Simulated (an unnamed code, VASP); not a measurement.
# One calculation of Si, two programs

```
Si
1.0
     3.83132    0.00000    0.00000
    -1.91566    3.31802    0.00000
     0.00000    0.00000    6.33262
Si
4
Direct
  0.33333 0.66667 0.06301
  0.66667 0.33333 0.56301
  0.33333 0.66667 0.43699
  0.66667 0.33333 0.93699
```

Alike in both runs: task single point; functional PBE; dispersion D3(BJ); k mesh 6 × 6 × 4; occupations gaussian, width 0.1 eV; no spin polarisation.

|  | VASP | unnamed code |
| --- | --- | --- |
| version | VASP 6.6.1 | unnamed code |
| potentials or method | VASP PAW PBE potentials, release 64 (Si) | scalar-relativistic, plane waves, PAW |
| plane-wave cutoff (eV) | 500 | 420 |
| valence electrons in the cell | 16 | 16 |

The unnamed code gave:

```
gap on the k mesh at the Fermi level (eV)                     : 0.42
least direct gap on the mesh (eV)                             : 1.03
pressure (GPa)                                                : -0.9
traceless stress, the component that is largest in VASP (GPa) : -0.09
rms of the force components (eV/Å)                            : 0.006
```

**Question.** Which values does VASP return?

**Answer.** gap on the k mesh at the Fermi level (eV): 0.42; least direct gap on the mesh (eV): 1.03; pressure (GPa): -1.0; traceless stress, the component that is largest in VASP (GPa): -0.10; rms of the force components (eV/Å): 0.007.

Atom by atom the forces differ by 0.000 eV/Å (rms over components).
